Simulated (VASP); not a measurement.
Runs of VASP 6.6.1 on Ag. The structure is that of space group Fd-3m (No. 227), or close to it. The cells are those of the table. This isn't the form of Ag at room conditions, which is fcc.

```tsv
task	cell	gap on the mesh (eV)	pressure (GPa)
electric field gradients	a = 4.425 Å, angles 60.0°, 2 atoms	none	(a)
electric field gradients	a = 4.454 Å, angles 60.0°, 2 atoms	none	-1.1
electric field gradients	a = 4.366 Å, angles 60.0°, 2 atoms	none	0.6
electric field gradients	a = 4.396 Å, angles 60.0°, 2 atoms	none	-0.1
single point	a = 4.396 Å, angles 60.0°, 2 atoms	none	(b)
```

Alike in all rows: level PBE; potentials or basis VASP PAW PBE potentials, release 64 (Ag); no spin polarisation; k mesh 11 × 11 × 11; cutoff (eV) 520; smearing fermi-dirac 0.05 eV.

Question: Fill in the values left out.

Answer: (a) -0.6; (b) 0.0.

A k mesh can miss the band edges, and the runs leave out spin-orbit coupling on Ag.

A gap of «none» marks levels without a gap at the run's occupations.

Run times: 5 timed runs behind this (inputs of 2 atoms) took 44 to 78 s of wall time each (median 69 s), on one MPI rank of Intel Xeon 8259CL. Of these: PBE single point, 66 s. Launch command: `mpirun -np 1 vasp_std > vasp.out`. The hosts were shared with other jobs.
